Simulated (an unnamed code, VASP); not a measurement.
# One calculation of Zr6GeRu, two programs

```
CELL_PARAMETERS angstrom
0.00000 4.33290 4.33290
4.33290 0.00000 4.33290
4.33290 4.33290 0.00000
ATOMIC_POSITIONS crystal
Zr 0.50000 0.00000 0.00000
Zr 0.00000 0.50000 0.50000
Zr 0.00000 0.50000 0.00000
Zr 0.50000 0.00000 0.50000
Zr 0.00000 0.00000 0.50000
Zr 0.50000 0.50000 0.00000
Ge 0.00000 0.00000 0.00000
Ru 0.50000 0.50000 0.50000
```

Change from the starting cell: species swapped into the MnCuPt6 type (Fm-3m, No. 225).

Alike in both runs: functional PBE; k mesh 4 × 4 × 4; occupations gaussian, width 0.2 eV; no spin polarisation.

The unnamed code relaxed the structure, and its values are those at the end. VASP's run is a single point on that final structure, the one shown.

|  | VASP | unnamed code |
| --- | --- | --- |
| version | VASP 6.6.1 | unnamed code |
| potentials or method | VASP PAW PBE potentials, release 64 (Zr_sv, Ge_d, Ru_pv) | scalar-relativistic, plane waves, PAW |
| plane-wave cutoff (eV) | 620 | 420 |
| valence electrons in the cell | 100 | 102 |

```csv
,VASP,unnamed code,unnamed code less VASP
gap on the k mesh at the Fermi level (eV),none,none,-
pressure (GPa),0.3,0.3,-0.06
```

A gap of «none» marks a metal or a gap that the smearing closes. VASP's potentials hold 100 valence electrons a cell and the unnamed code's 102, so a difference there can come from the potentials and not from the codes.

Run times:

|  | unnamed code | VASP |
| --- | --- | --- |
| wall time | 28 s | not given |
| run on | 1 thread | 4 cores (one MPI rank each) |
| processor | Intel Xeon at 2.7 GHz | Intel Xeon Platinum 8375C (Ice Lake) |
| launch command | `dft run input.yaml --threads 1 --pin off --max-ram 2560MiB --backend cpu --events-out ev --progress --plain --runs-dir out` | `mpirun -np 4 vasp_std > vasp.out` |

Each run was timed once on a host shared with other jobs, which can slow it. The unnamed code's time covers its whole relaxation, of 5 steps. The unnamed code was a development build. These times show the scale of the cost.
